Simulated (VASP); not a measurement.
The system is Se.

```xyz
1
Lattice="2.4315 0.0000 0.0000 -0.8105 2.2924 0.0000 -0.8105 -1.1462 1.9853" Properties=species:S:1:pos:R:3 pbc="T T T"
Se    0.0000    0.0000    0.0000
```

This isn't the form of Se at room conditions, which is trigonal, of chains.

* Program: VASP 6.6.1
* Task: relaxation of cell and atoms
* Functional: revPBE
* Dispersion: D3(BJ)
* Potentials or basis: VASP PAW PBE potentials, release 64 (Se)
* Cutoff: 500 eV
* k mesh: 19 × 19 × 19
* Occupations: methfessel-paxton, width 0.05 eV
* Spin: no spin polarisation

At the start: pressure 150.5 GPa; volume 11.07 Å³/atom.

Where does the relaxation end?

Over 5 steps the energy falls by 2285.2 meV/atom and the volume is 19.02 Å³/atom (+71.9 %); space group Im-3m (No. 229, to 0.1 Å) before and after.

Step by step:
| step | energy change (eV) | largest force (eV/Å) | pressure (GPa) | volume (Å³) |
| --- | --- | --- | --- | --- |
| 1 | 0.0000 | 0.0000 | 150.52 | 11.07 |
| 2 | -1.0221 | 0.0000 | -11.29 | 37.46 |
| 3 | -2.2731 | 0.0000 | -3.77 | 20.02 |
| 4 | -2.2817 | 0.0000 | -2.11 | 19.55 |
| 5 | -2.2852 | 0.0000 | 0.03 | 19.02 |

Final structure:
```
Se
1.0
     2.91250    0.00000    0.00000
    -0.97083    2.74593    0.00000
    -0.97083   -1.37297    2.37805
Se
1
Direct
  0.00000 0.00000 0.00000
```

Caveat: the volume moved by over 15 % at a fixed basis, so the end points are rough; the PAW data sets were made with another functional, which shifts forces and pressure a little.

Run time: the revPBE+D3(BJ) cell relaxation behind this took 1.8 min of wall time on one MPI rank of Intel Xeon 8259CL. The command was `mpirun -np 1 vasp_std > vasp.out`. The host was shared, so the time is rough.
